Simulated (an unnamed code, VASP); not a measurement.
Ru in VASP and in the unnamed code

```xyz
2
Lattice="2.6731 0.0000 0.0000 -1.3366 2.3150 0.0000 0.0000 0.0000 4.2286" Properties=species:S:1:pos:R:3 pbc="T T T"
Ru    0.0000    1.5433    1.0572
Ru    1.3366    0.7717    3.1715
```

Alike in both runs: task relaxation of cell and atoms; functional LDA; k mesh 18 × 18 × 10; occupations gaussian, width 0.1 eV; no spin polarisation.

|  | VASP | unnamed code |
| --- | --- | --- |
| version | VASP 6.6.1 | unnamed code |
| potentials or method | VASP PAW LDA potentials, release 64 (Ru_pv), cutoff 600 eV | scalar-relativistic, plane waves, PAW |
| valence electrons in the cell | 28 | 32 |

|  | VASP | unnamed code | unnamed code less VASP |
| --- | --- | --- | --- |
| gap on the k mesh at the Fermi level, each at its own relaxed structure (eV) | none | none | - |
| relaxed volume (Å³/atom) | 13.12 | 13.09 | -0.032 |
| relaxed cell length with the largest relative difference (Å) | 4.231 | 4.227 | -0.0042 |

LDA's correlation is that of Perdew and Zunger in VASP and of Perdew and Wang (1992) in the unnamed code. A gap of «none» marks a metal or a gap that the smearing closes. VASP's potentials hold 28 valence electrons a cell and the unnamed code's 32, so a difference there can come from the potentials and not from the codes.

Run times:

|  | VASP | unnamed code |
| --- | --- | --- |
| wall time | not given | 22 s |
| run on | 1 core | 2 threads |
| processor | AMD EPYC 7R13 | Arm Neoverse N1 |
| launch command | `mpirun -np 1 vasp_std > vasp.out` | `dft run input.yaml --threads 2 --pin off --max-ram 4096MiB --backend cpu --events-out ev --progress --plain --runs-dir out` |

Each time is that of a single run on a host shared with other jobs, which can slow it. The unnamed code's time covers its whole relaxation, of 4 steps. The unnamed code was a development build.
